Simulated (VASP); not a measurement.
# SnO2 (P1) in VASP: further runs, part 2 of 2

VASP 6.6.1. Earlier steps stand in the parts before.

**3. Single point, PBE**

Input file INCAR:

```
SYSTEM = SnO2
PREC     = Accurate       ! precision mode
ENCUT    = 520            ! plane-wave cutoff, eV
EDIFF    = 1E-6           ! SCF threshold, eV
ISMEAR   = -1             ! smearing method
SIGMA    = 0.3            ! smearing width, eV
LREAL    = Auto         
LASPH    = .True.         ! aspherical terms in the spheres
NELM     = 80             ! most SCF steps
ALGO     = Normal         ! electronic algorithm
ISIF     = 2              ! what is computed and relaxed
LWAVE    = .False.        ! write WAVECAR
LCHARG   = .False.        ! write CHGCAR
GGA      = PE             ! functional
NBANDS   = 122            ! bands
```

Input file KPOINTS:

```
Automatic mesh
0
Gamma
  2 2 2
  0 0 0
```

Input file POSCAR:

```
SnO2
1.0
   -4.8429440000     -4.8429440000      0.0000000000
    4.8429440000     -4.8429440000      0.0000000000
    0.0000000000      0.0000000000      6.5201820000
Sn O
8 16
Direct
    0.0502999828      0.5033921516      0.2314812685
    0.5087401382      0.5052092281     -0.0030213881
   -0.0238697784      0.5310819204      0.7131089286
    0.4804205871      0.5032579357      0.4759836459
    0.4823409067      0.0007330252      0.1999330694
   -0.0085072221      0.0092092744     -0.0255974450
    0.5254861506     -0.0137726143      0.6907015786
   -0.0051311764      0.0214022710      0.4724561370
    0.0132563994      0.2137749270      0.2203926209
   -0.0249435054      0.8124810033      0.2403920627
    0.2164179474      0.5508632766     -0.0932949418
    0.8298464735      0.5228224815      0.0055980032
    0.0203182197      0.2191229137      0.6870667107
   -0.0449003746      0.8205649291      0.7297342313
    0.2203102080      0.5405080050      0.4838208504
    0.8308789034      0.5609604406      0.4330707333
    0.4947094164      0.6955170244      0.2324474992
    0.4797391834      0.3191963401      0.2160215773
    0.6940406497      0.0921340408     -0.0396001216
    0.2904534928      0.0326351079     -0.0523758386
    0.5449061563      0.6912221161      0.7214829279
    0.5421082713      0.2745437486      0.6806098357
    0.6950008094      0.0247886410      0.3900197878
    0.3097083097     -0.0306425183      0.4837901764
```

Potentials or basis: VASP PAW PBE potentials, release 64 (Sn_d, O).

The run is started by

```bash
$ cat potpaw_PBE.64/Sn_d/POTCAR potpaw_PBE.64/O/POTCAR > POTCAR
$ mpirun -np 1 vasp_std > vasp.out
```

OUTCAR:

```text
SYSTEM = SnO2
   PREC = Accurate
   ENCUT = 520
   EDIFF = 1E-6
   ISMEAR = -1
   LREAL = Auto
   LASPH = .True.
   NELM = 80
   ISIF = 2
   GGA = PE

 ion  position               nearest neighbor table
   1  0.050  0.503  0.231-   9 2.00  15 2.03  16 2.04  12 2.11  10 2.18  11 2.43   3 3.19   4 3.35
                             3 3.42   2 3.49   8 3.68
   2  0.509  0.505  0.997-  18 1.92  17 2.02  11 2.11  12 2.20  21 2.22  22 2.61   4 3.13   4 3.40
                             1 3.49   5 3.65   3 3.70   5 3.70
   3  0.976  0.531  0.713-  14 1.99  11 2.08  16 2.09  12 2.15  13 2.16  15 2.24   1 3.19   1 3.42
                             6 3.69   2 3.70   8 3.71   4 3.74
   4  0.480  0.503  0.476-  15 1.80  17 2.07  22 2.10  21 2.10  18 2.11  16 2.45   2 3.13   1 3.35
                             2 3.40   7 3.61   3 3.74
   5  0.482  0.001  0.200-  23 1.92  17 2.10  20 2.12  18 2.18  24 2.21  19 2.22   7 3.22   7 3.33
                             2 3.65   6 3.67   2 3.70
   6  0.991  0.009  0.974-  20 2.06  14 2.07  19 2.12   9 2.13  10 2.20  13 2.37   8 3.25   8 3.27
                             5 3.67   7 3.69   3 3.69
   7  0.525  0.986  0.691-  22 1.98  24 2.00  21 2.03  19 2.23  23 2.29  20 2.34   5 3.22   5 3.33
                             8 3.52   4 3.61   6 3.69
   8  0.995  0.021  0.472-  13 1.96  10 2.09   9 2.11  23 2.12  14 2.19  24 2.19   6 3.25   6 3.27
                             7 3.52   1 3.68   3 3.71
   9  0.013  0.214  0.220-   1 2.00   8 2.11   6 2.13
  10  0.975  0.812  0.240-   8 2.09   1 2.18   6 2.20
  11  0.216  0.551  0.907-   3 2.08   2 2.11   1 2.43
  12  0.830  0.523  0.006-   1 2.11   3 2.15   2 2.20
  13  0.020  0.219  0.687-   8 1.96   3 2.16   6 2.37
  14  0.955  0.821  0.730-   3 1.99   6 2.07   8 2.19
[... 8 lines left out ...]
  23  0.695  0.025  0.390-   5 1.92   8 2.12   7 2.29
  24  0.310  0.969  0.484-   7 2.00   8 2.19   5 2.21

  LATTYP: Found a simple tetragonal cell.
 ALAT       =     6.8489570866
 C/A-ratio  =     0.9519963284

  Lattice vectors:

 A1 = (  -4.8429440000,  -4.8429440000,   0.0000000000)
 A2 = (   4.8429440000,  -4.8429440000,   0.0000000000)
 A3 = (   0.0000000000,   0.0000000000,   6.5201820000)

Analysis of symmetry for initial positions (statically):
=====================================================================
 Subroutine PRICEL returns:
 Original cell was already a primitive cell.

 Routine SETGRP: Setting up the symmetry group for a
 simple tetragonal supercell.

 Subroutine GETGRP returns: Found  1 space group operations
 (whereof  1 operations were pure point group operations)
 out of a pool of 16 trial point group operations.

The static configuration has the point symmetry C_1 .

Analysis of symmetry for dynamics (positions and initial velocities):
=====================================================================
 Subroutine PRICEL returns:
 Original cell was already a primitive cell.

 Routine SETGRP: Setting up the symmetry group for a
 simple tetragonal supercell.

 Subroutine GETGRP returns: Found  1 space group operations
 (whereof  1 operations were pure point group operations)
 out of a pool of 16 trial point group operations.

The dynamic configuration has the point symmetry C_1 .

 Subroutine INISYM returns: Found  1 space group operations
 (whereof  1 operations are pure point group operations),
 and found     1 'primitive' translations

[... 98 lines left out ...]
  0.500000  0.500000  0.000000      1.000000
  0.000000  0.000000  0.500000      1.000000
  0.500000  0.000000  0.500000      1.000000
  0.000000  0.500000  0.500000      1.000000
  0.500000  0.500000  0.500000      1.000000
   k-points           NKPTS =      8   k-points in BZ     NKDIM =      8   number of bands    NBANDS=    122
   number of dos      NEDOS =    301   number of ions     NIONS =     24
   total plane-waves  NPLWV = 139968
   dimension x,y,z NGX =    54 NGY =   54 NGZ =   48
   dimension x,y,z NGXF=   108 NGYF=  108 NGZF=   96
   ions per type =               8  16
   NGX,Y,Z   is equivalent  to a cutoff of  13.11, 13.11, 12.24 a.u.
   NGXF,Y,Z  is equivalent  to a cutoff of  26.22, 26.22, 24.48 a.u.
 SYSTEM =  SnO2
   PREC   = accura    normal or accurate (medium, high low for compatibility)
   ISTART =      0    job   : 0-new  1-cont  2-samecut
   ICHARG =      2    charge: 1-file 2-atom 10-const
   ISPIN  =      1    spin polarized calculation?
   LNONCOLLINEAR =      F non collinear calculations
   LSORBIT =      F    spin-orbit coupling
   LASPH  =      T    aspherical Exc in radial PAW
   ENCUT  =  520.0 eV  38.22 Ry    6.18 a.u.  12.73 12.73 12.12*2*pi/ulx,y,z
   NELM   =     80;   NELMIN=  2; NELMDL= -5     # of ELM steps
   EDIFF  = 0.1E-05   stopping-criterion for ELM
   LREAL  =      T    real-space projection
   EDIFFG = 0.1E-04   stopping-criterion for IOM
   NSW    =      0    number of steps for IOM
   IBRION =     -1    ionic relax: 0-MD 1-quasi-New 2-CG
   NFREE  =      0    steps in history (QN), initial steepest desc. (CG)
   ISIF   =      2    stress and relaxation
   ISYM   =      2    0-nonsym 1-usesym 2-fastsym
   POTIM  = 0.5000    time-step for ionic-motion
   TEBEG  =    0.0;   TEEND  =   0.0 temperature during run
   PSTRESS=    0.0 pullay stress
   NELECT =     208.0000    total number of electrons
   NUPDOWN=      -1.0000    fix difference up-down
   EMIN   =  10.00;   EMAX   =-10.00  energy-range for DOS
   EFERMI =   0.00;   METHOD = LEGACY
   ISMEAR =    -1;   SIGMA  =   0.30  broadening in eV -4-tet -1-fermi 0-gaus
   EFERMI_NEDOS =   21; number of points for ismear=-14 and -15
   IALGO  =     38    algorithm
   IMIX   =      4    mixing-type and parameters
     AMIX     =   0.40;   BMIX     =  1.00
     AMIX_MAG =   1.60;   BMIX_MAG =  1.00
  volume/ion in A,a.u.               =      12.74        86.00
  Fermi-wavevector in a.u.,A,eV,Ry     =   1.439659  2.720562 28.199694  2.072619
  Thomas-Fermi vector in A             =   2.558490
   LORBIT       =      0    0 simple, 1 ext, 2 COOP (PROOUT), +10 PAW based schemes
   GGA     = PE    functional components
   LHFCALC =     F    Hartree Fock is set to
   AEXX    =    0.0000 exact exchange contribution
   IVDW    =     0    specifies the selected vdW correction
   LEPSILON=     F    determine dielectric tensor
   LRPA    =     F    only Hartree local field effects (RPA)
 non-spin polarized calculation
  energy-cutoff  :      520.00
  volume of cell :      305.85
 maximum number of plane-waves:      8262
 NGX is ok and might be reduce to    54

 number of electron     207.9999979 magnetization

 Free energy of the ion-electron system (eV)
  ---------------------------------------------------
  ext. energy  EPLUGINS =         0.00000000
  ---------------------------------------------------
  free energy    TOTEN  =      -143.01951665 eV

  energy without entropy =     -142.61034011  energy(sigma->0) =     -142.81492838

 E-fermi :   6.3863     XC(G=0): -10.9494

 val. band max:        5.8454283876   @ k =   0.0000   0.0000   0.0000
 cond. band min:       7.5703477326   @ k =   0.5000   0.0000   0.0000
 fundamental gap:      1.7249193450
 Fermi energy:         6.3862747357

 k-point     1 :       0.0000    0.0000    0.0000
  band No.  band energies     occupation
      1     -16.0203      2.00000
      2     -15.6984      2.00000
      3     -15.5513      2.00000
      4     -15.5033      2.00000
      5     -15.3891      2.00000
      6     -15.3559      2.00000
[... 941 lines left out ...]
    115      12.8087      0.00000
    116      13.1619      0.00000
 [bands above 116 left out]

------------------------ aborting loop because EDIFF is reached ----------------------------------------

  FORCE on cell =-STRESS in cart. coord.  units (eV):
  Direction    XX          YY          ZZ          XY          YZ          ZX
  --------------------------------------------------------------------------------------
  -------------------------------------------------------------------------------------
  Total        5.9433349      5.5751733      2.2411818      0.2022443     -3.2221383      0.4961724
  in kB       31.1338035     29.2052107     11.7402964      1.0594448    -16.8789782      2.5991693
  external PRESSURE =      24.0264368 kB  Pullay stress =       0.0000000 kB

 VOLUME and BASIS-vectors are now :
 -----------------------------------------------------------------------------
  energy-cutoff  :      520.00
  volume of cell :      305.85
      direct lattice vectors                 reciprocal lattice vectors
    -4.842944000 -4.842944000  0.000000000    -0.103242986 -0.103242986  0.000000000
     4.842944000 -4.842944000  0.000000000     0.103242986 -0.103242986  0.000000000
     0.000000000  0.000000000  6.520182000     0.000000000  0.000000000  0.153369952

 POSITION                                       TOTAL-FORCE (eV/Angst)
 -----------------------------------------------------------------------------------
      2.19430     -2.68150      1.50930         2.068196     -0.143192     -2.195891
     -0.01710     -4.91050      6.50048        -0.627332     -1.258450     -3.782058
     -2.15534     -7.29934      4.64960        -1.110688      1.270243      0.422150
      0.11060     -4.76390      3.10350        -6.098113     -3.823374      0.925231
     -2.33240     -2.33950      1.30360         1.333654      0.345299     -1.108778
     -4.75714     -4.84634      6.35328         0.498293     -0.024083      0.343292
[... 16 lines left out ...]
     -3.24580     -3.48590      2.54300        -0.916867     -0.587730      3.550846
      3.19464     -6.19444      3.15440         0.837305      0.298977     -1.624885
 -----------------------------------------------------------------------------------
    total drift:                               -0.004617      0.010877      0.012259

  FREE ENERGIE OF THE ION-ELECTRON SYSTEM (eV)
  ---------------------------------------------------
  free  energy   TOTEN  =      -143.0195166513 eV

  energy  without entropy=     -142.6103401110  energy(sigma->0) =     -142.81492838
```

Run time: 7.4 min. Hardware: 1 thread of Intel Xeon Platinum 8488C (Sapphire Rapids), shared host; peak memory 0.45 GiB.

What came out:

```
Free energy            : -143.0195 eV
Pressure               : 2.4 GPa
Largest force          : 7.257 eV/Å
Band gap on the k mesh : 0.21 eV
```

Forces in eV/Å, atoms in the order of the input:
```
Sn   2.068 -0.143 -2.196
Sn  -0.627 -1.258 -3.782
Sn  -1.111  1.270  0.422
Sn  -6.098 -3.823  0.925
Sn   1.334  0.345 -1.109
Sn   0.498 -0.024  0.343
Sn   0.569 -0.709  0.776
Sn  -1.148  0.773 -1.167
O   -0.996  0.030 -0.034
O   -0.210 -2.047 -1.730
O   -0.490  0.424  2.434
O    0.254  0.814 -1.766
O    0.822 -0.061  1.674
O    1.481 -1.514 -0.502
O    4.221  3.797  0.159
O   -0.348  1.957  2.179
O    0.886 -0.576 -0.973
O   -0.287  1.473  1.344
O   -1.538  1.805 -0.035
O   -1.518 -0.323  0.522
O   -0.447  0.127  0.551
O    2.763 -2.047  0.038
O   -0.917 -0.588  3.551
O    0.837  0.299 -1.625
```

Caveat: the k points lie up to 0.48 Å⁻¹ apart; the smearing spreads over this small gap; the atoms stand as in a frame of molecular dynamics; so wide a smearing shifts energies and pressures; semilocal functionals underestimate gaps, and a narrow one can read as zero; spin-orbit coupling is left out, which moves the levels of the heavy elements; forces of over 1 eV/Å act on the atoms, so gaps and moduli don't describe the material at rest.

The gap in the log of VASP goes by the Fermi energy; the results here count the filled bands.